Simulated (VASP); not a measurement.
# GaAs3 (Pm-3m) in VASP: single point with r2SCAN

Aim: the single point of GaAs3 with r2SCAN.

Everything below comes from runs of VASP 6.6.1. Logs are shortened: lines on timing, memory, paths and dates and some standing lists are left out, and cuts for length are marked.

## (1) The cell of the first run

It takes space group Pm-3m (No. 221, cubic). The conventional cell has a = 4.406 Å, b = 4.406 Å, c = 4.406 Å, α = 90.00°, β = 90.00°, γ = 90.00°. As (site symmetry 4/mmm) has 8 As at 3.12 Å and 4 Ga at 3.12 Å within 4.1 Å. Within 4.1 Å of Ga (site symmetry m-3m) lie 12 As at 3.12 Å.

## (2) Single point, r2SCAN

POSCAR

```
GaAs3
1.0
    4.4061150000      0.0000000000      0.0000000000
    0.0000000000      4.4061150000      0.0000000000
    0.0000000000      0.0000000000      4.4061150000
As Ga
3 1
Direct
    0.0000000000      0.5000000000      0.5000000000
    0.5000000000      0.0000000000      0.5000000000
    0.5000000000      0.5000000000      0.0000000000
    0.0000000000      0.0000000000      0.0000000000
```

INCAR.step1

```
SYSTEM = GaAs3
PREC = Accurate ; ENCUT = 550
ISMEAR = 0 ; SIGMA = 0.0133
LREAL = .FALSE. ; LASPH = .TRUE.
NELM = 120 ; NBANDS = 22
GGA = PE ; ALGO = Normal
EDIFF = 1E-5 ; LWAVE = .TRUE.
LCHARG = .FALSE. ; GGA_COMPAT = .FALSE.
```

INCAR.step2

```
SYSTEM = GaAs3
PREC = Accurate ; ENCUT = 550
EDIFF = 1E-6 ; ISMEAR = 0
SIGMA = 0.0133 ; LREAL = .FALSE.
LASPH = .TRUE. ; NELM = 120
ALGO = Normal ; ISIF = 2
LWAVE = .FALSE. ; LCHARG = .FALSE.
METAGGA = R2SCAN ; LMIXTAU = .TRUE.
NBANDS = 22 ; ISTART = 1
GGA_COMPAT = .FALSE.
```

KPOINTS

```
Automatic mesh
0
G
  4 4 4
  0 0 0
```

Potentials or basis: VASP PAW PBE potentials, release 64 (As, Ga_d).

Started as:

```
$ cat potpaw_PBE.64/As/POTCAR potpaw_PBE.64/Ga_d/POTCAR > POTCAR
$ cp INCAR.step1 INCAR
$ mpirun -np 1 vasp_std > vasp.out
$ cp INCAR.step2 INCAR
$ mpirun -np 1 vasp_std > vasp.out
```

OUTCAR:

```text
SYSTEM = GaAs3
   PREC = Accurate
   ENCUT = 550
   EDIFF = 1E-6
   ISMEAR = 0
   LREAL = .FALSE.
   LASPH = .TRUE.
   NELM = 120
   ISIF = 2
   METAGGA = R2SCAN
   ISTART = 1

 ion  position               nearest neighbor table
   1  0.000  0.500  0.500-
   2  0.500  0.000  0.500-
   3  0.500  0.500  0.000-
   4  0.000  0.000  0.000-

  LATTYP: Found a simple cubic cell.
 ALAT       =     4.4061150000

  Lattice vectors:

 A1 = (   4.4061150000,   0.0000000000,   0.0000000000)
 A2 = (   0.0000000000,   4.4061150000,   0.0000000000)
 A3 = (   0.0000000000,   0.0000000000,   4.4061150000)

Analysis of symmetry for initial positions (statically):
=====================================================================
 Subroutine PRICEL returns:
 Original cell was already a primitive cell.

 Routine SETGRP: Setting up the symmetry group for a
 simple cubic supercell.

 Subroutine GETGRP returns: Found 48 space group operations
 (whereof 48 operations were pure point group operations)
 out of a pool of 48 trial point group operations.

The static configuration has the point symmetry O_h .

Analysis of symmetry for dynamics (positions and initial velocities):
=====================================================================
 Subroutine PRICEL returns:
 Original cell was already a primitive cell.

 Routine SETGRP: Setting up the symmetry group for a
 simple cubic supercell.

 Subroutine GETGRP returns: Found 48 space group operations
 (whereof 48 operations were pure point group operations)
 out of a pool of 48 trial point group operations.

The dynamic configuration has the point symmetry O_h .

 Subroutine INISYM returns: Found 48 space group operations
 (whereof 48 operations are pure point group operations),
 and found     1 'primitive' translations

----------------------------------------------------------------------------------------

                                     Primitive cell

  volume of cell :      85.5397

  direct lattice vectors                    reciprocal lattice vectors
     4.406115000  0.000000000  0.000000000     0.226957308  0.000000000  0.000000000
     0.000000000  4.406115000  0.000000000     0.000000000  0.226957308  0.000000000
     0.000000000  0.000000000  4.406115000     0.000000000  0.000000000  0.226957308

[... 68 lines left out ...]
   LSORBIT =      F    spin-orbit coupling
   LASPH  =      T    aspherical Exc in radial PAW
   ENCUT  =  550.0 eV  40.42 Ry    6.36 a.u.   8.43  8.43  8.43*2*pi/ulx,y,z
   NELM   =    120;   NELMIN=  2; NELMDL=  0     # of ELM steps
   EDIFF  = 0.1E-05   stopping-criterion for ELM
   LREAL  =      F    real-space projection
   EDIFFG = 0.1E-04   stopping-criterion for IOM
   NSW    =      0    number of steps for IOM
   IBRION =     -1    ionic relax: 0-MD 1-quasi-New 2-CG
   NFREE  =      0    steps in history (QN), initial steepest desc. (CG)
   ISIF   =      2    stress and relaxation
   ISYM   =      2    0-nonsym 1-usesym 2-fastsym
   POTIM  = 0.5000    time-step for ionic-motion
   TEBEG  =    0.0;   TEEND  =   0.0 temperature during run
   PSTRESS=    0.0 pullay stress
   NELECT =      28.0000    total number of electrons
   NUPDOWN=      -1.0000    fix difference up-down
   EMIN   =  10.00;   EMAX   =-10.00  energy-range for DOS
   EFERMI =   0.00;   METHOD = LEGACY
   ISMEAR =     0;   SIGMA  =   0.01  broadening in eV -4-tet -1-fermi 0-gaus
   EFERMI_NEDOS =   21; number of points for ismear=-14 and -15
   IALGO  =     38    algorithm
   IMIX   =      4    mixing-type and parameters
     AMIX     =   0.40;   BMIX     =  1.00
     AMIX_MAG =   1.60;   BMIX_MAG =  1.00
  volume/ion in A,a.u.               =      21.38       144.31
  Fermi-wavevector in a.u.,A,eV,Ry     =   1.128249  2.132082 17.319484  1.272946
  Thomas-Fermi vector in A             =   2.264938
   LORBIT       =      0    0 simple, 1 ext, 2 COOP (PROOUT), +10 PAW based schemes
   METAGGA = R2SCAN    functional components
   LHFCALC =     F    Hartree Fock is set to
   AEXX    =    0.0000 exact exchange contribution
   IVDW    =     0    specifies the selected vdW correction
   LEPSILON=     F    determine dielectric tensor
   LRPA    =     F    only Hartree local field effects (RPA)
 non-spin polarized calculation
 Gauss-broadening in eV      SIGMA  =   0.01
  energy-cutoff  :      550.00
  volume of cell :       85.54
 maximum number of plane-waves:      2522
 NGX is ok and might be reduce to    36

 number of electron      27.9999982 magnetization

 Free energy of the ion-electron system (eV)
  ---------------------------------------------------
  ext. energy  EPLUGINS =         0.00000000
  ---------------------------------------------------
  free energy    TOTEN  =       -53.35643498 eV

  energy without entropy =      -53.35502804  energy(sigma->0) =      -53.35573151

 E-fermi :   4.5821     XC(G=0): -10.9265

 val. band max:        4.5820672411   @ k =   0.5000   0.2500   0.2500
 cond. band min:       5.0866661230   @ k =   0.2500   0.2500   0.2500
 fundamental gap:      0.5045988819
 Fermi energy:         4.5820672411

 k-point     1 :       0.0000    0.0000    0.0000
  band No.  band energies     occupation
      1     -10.5035      2.00000
      2     -10.5035      2.00000
      3     -10.4912      2.00000
      4     -10.4912      2.00000
      5     -10.4912      2.00000
      6      -9.3073      2.00000
[... 239 lines left out ...]
     21      12.3313      0.00000
     22      15.0103      0.00000

------------------------ aborting loop because EDIFF is reached ----------------------------------------

  FORCE on cell =-STRESS in cart. coord.  units (eV):
  Direction    XX          YY          ZZ          XY          YZ          ZX
  --------------------------------------------------------------------------------------
  -------------------------------------------------------------------------------------
  Total       -3.3816107     -3.3816107     -3.3816107     -0.0000000     -0.0000000     -0.0000000
  in kB      -63.3383437    -63.3383437    -63.3383437     -0.0000000     -0.0000000     -0.0000000
  external PRESSURE =     -63.3383437 kB  Pullay stress =       0.0000000 kB

 VOLUME and BASIS-vectors are now :
 -----------------------------------------------------------------------------
  energy-cutoff  :      550.00
  volume of cell :       85.54
      direct lattice vectors                 reciprocal lattice vectors
     4.406115000  0.000000000  0.000000000     0.226957308  0.000000000  0.000000000
     0.000000000  4.406115000  0.000000000     0.000000000  0.226957308  0.000000000
     0.000000000  0.000000000  4.406115000     0.000000000  0.000000000  0.226957308

 POSITION                                       TOTAL-FORCE (eV/Angst)
 -----------------------------------------------------------------------------------
      0.00000      2.20306      2.20306         0.000000      0.000000      0.000000
      2.20306      0.00000      2.20306         0.000000      0.000000      0.000000
      2.20306      2.20306      0.00000         0.000000      0.000000      0.000000
      0.00000      0.00000      0.00000         0.000000      0.000000      0.000000
 -----------------------------------------------------------------------------------
    total drift:                                0.000000      0.000000     -0.000000

  FREE ENERGIE OF THE ION-ELECTRON SYSTEM (eV)
  ---------------------------------------------------
  free  energy   TOTEN  =       -53.3564349846 eV

  energy  without entropy=      -53.3550280369  energy(sigma->0) =      -53.35573151
```

OUTCAR.step1:

```text
SYSTEM = GaAs3
   PREC = Accurate
   ENCUT = 550
   ISMEAR = 0
   LREAL = .FALSE.
   LASPH = .TRUE.
[... 462 lines left out ...]
      2.20306      0.00000      2.20306         0.000000      0.000000      0.000000
      2.20306      2.20306      0.00000         0.000000      0.000000      0.000000
      0.00000      0.00000      0.00000         0.000000      0.000000      0.000000
 -----------------------------------------------------------------------------------
    total drift:                                0.000000      0.000000      0.000000

  FREE ENERGIE OF THE ION-ELECTRON SYSTEM (eV)
  ---------------------------------------------------
  free  energy   TOTEN  =       -15.4811952051 eV

  energy  without entropy=      -15.4797882573  energy(sigma->0) =      -15.48049173
```

OSZICAR.step1:

```text
N       E                     dE             d eps       ncg     rms          rms(c)
DAV:   1     0.162762836104E+03    0.16276E+03   -0.12923E+04   456   0.155E+03
DAV:   2     0.103767288662E+01   -0.16173E+03   -0.15485E+03   476   0.350E+02
DAV:   3    -0.150758962052E+02   -0.16114E+02   -0.15465E+02   550   0.857E+01
DAV:   4    -0.155232807138E+02   -0.44738E+00   -0.44636E+00   496   0.140E+01
DAV:   5    -0.155302122906E+02   -0.69316E-02   -0.69305E-02   544   0.180E+00    0.281E+00
DAV:   6    -0.154937639845E+02    0.36448E-01   -0.48494E-02   554   0.271E+00    0.162E+00
DAV:   7    -0.154811726971E+02    0.12591E-01   -0.31118E-02   622   0.126E+00    0.155E-01
DAV:   8    -0.154811515203E+02    0.21177E-04   -0.26236E-03   550   0.574E-01    0.559E-02
DAV:   9    -0.154811953942E+02   -0.43874E-04   -0.13971E-04   552   0.911E-02    0.189E-02
DAV:  10    -0.154811952051E+02    0.18913E-06   -0.46135E-06   328   0.184E-02
   1 F= -.15481195E+02 E0= -.15480492E+02  d E =-.140695E-02
```

Run time: 79 s. Hardware: 1 thread of Intel Xeon (Emerald Rapids), shared host; peak memory 0.22 GiB.

Results:

* Free energy: -53.3564 eV
* Pressure: -6.3 GPa
* Band gap on the k mesh: zero (bands 14 and 15 overlap by 4.92 eV)

Caveat: the cell stands under tension; the PAW data sets were made with another functional, which shifts forces and pressure a little.

The gap in the log of VASP goes by the Fermi energy; the results here count the filled bands.